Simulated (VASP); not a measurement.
MgSe, 2 atoms in the cell. Symmetry: I-4m2, No. 119, tetragonal system. The conventional cell has a = 4.121 Å, b = 4.121 Å, c = 6.103 Å, α = 90.00°, β = 90.00°, γ = 90.00°. Mg (site symmetry -4m2) has 4 Se at 2.56 Å within 3.4 Å. Se (site symmetry -4m2) has 4 Mg at 2.56 Å within 3.4 Å. 

- Program: VASP 6.6.1
- Task: G0W0 quasiparticle levels
- Functional: PBE
- Potentials or basis: VASP PAW PBE potentials, release 64 (Mg_GW, Se_GW)
- Cutoff: 500 eV
- k mesh: 4 × 4 × 4
- Occupations: gaussian, width 0.01 eV
- Spin: no spin polarisation
- Dipole correction: no
- GW scheme: G0W0
- GW iterations: 1
- Cutoff of the response function: 150
- Frequency points: 96
- Empty bands: 216
- Further INCAR settings: ALGO = EVGW0; EDIFF = 1e-08; NBANDS = 220

Potentials or basis: VASP PAW PBE potentials, release 64 (Mg_GW, Se_GW).

The run is started by

```bash
$ cat potpaw_PBE.64/Mg_GW/POTCAR potpaw_PBE.64/Se_GW/POTCAR > POTCAR
$ cp INCAR.step1 INCAR
$ mpirun -np 1 vasp_std > vasp.out
$ cp INCAR.step2 INCAR
$ mpirun -np 1 vasp_std > vasp.out
$ cp INCAR.step3 INCAR
$ mpirun -np 1 vasp_std > vasp.out
```

Hardware: 1 thread of AMD EPYC 7R13 Processor (Zen 3), on a shared host.

**Question.** Estimate the wall time of this run.

**Answer.** Wall time 7.4 min on 1 thread of AMD EPYC 7R13 Processor (Zen 3), on a shared host, peak memory 0.67 GiB. Counts: k points 13.
